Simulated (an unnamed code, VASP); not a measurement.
**Two plane-wave programs on AlRu**

```
Ru Al
1.0
     4.24780    0.00000    0.00000
     0.00000    5.20247    0.00000
     0.00000    0.00000   20.13118
Ru Al
6 6
Direct
  0.00000 0.98424 0.35585
  0.50000 0.69068 0.40380
  0.00000 0.32998 0.47127
  0.50000 0.00336 0.52873
  0.00000 0.64265 0.59620
  0.50000 0.34910 0.64415
  0.00000 0.47877 0.35289
  0.50000 0.18810 0.40775
  0.00000 0.82559 0.47454
  0.50000 0.50774 0.52546
  0.00000 0.14523 0.59225
  0.50000 0.85457 0.64711
```

Alike in both runs: functional PBE; k mesh 10 × 8 × 1; occupations methfessel-paxton of order 1, width 0.1 eV; no spin polarisation.

The unnamed code relaxed the structure, and its values are those at the end. VASP's run is a single point on that final structure, the one shown.

|  | VASP | unnamed code |
| --- | --- | --- |
| version | VASP 6.6.1 | unnamed code |
| potentials or method | VASP PAW PBE potentials, release 64 (Ru_pv, Al) | scalar-relativistic, plane waves, PAW |
| plane-wave cutoff (eV) | 520 | 600 |
| valence electrons in the cell | 102 | 114 |

|  | VASP | unnamed code | unnamed code less VASP |
| --- | --- | --- | --- |
| gap on the k mesh at the Fermi level (eV) | none | none | - |
| rms of the force components (eV/Å) | 0.005 | 0.002 | -0.0025 |

A gap of «none» marks a metal or a gap that the smearing closes. VASP's potentials hold 102 valence electrons a cell and the unnamed code's 114, so a difference there can come from the potentials and not from the codes. The unnamed code's warnings: xc potential rough in thin density.

How long it took:

|  | unnamed code | VASP |
| --- | --- | --- |
| wall time | 173 s | not given |
| run on | 4 threads | 1 core |
| processor | Intel Xeon 6975P-C (Granite Rapids) | Intel Xeon 6975P-C (Granite Rapids) |
| launch command | `dft run input.yaml --threads 4 --pin off --max-ram 10240MiB --backend cpu --events-out ev --progress --plain --runs-dir out` | `mpirun -np 1 vasp_std > vasp.out` |

Each run was timed once on a shared host, so it is rough. The unnamed code's time covers its whole relaxation, of 8 steps. The unnamed code was a development build. These times show the scale of the cost.
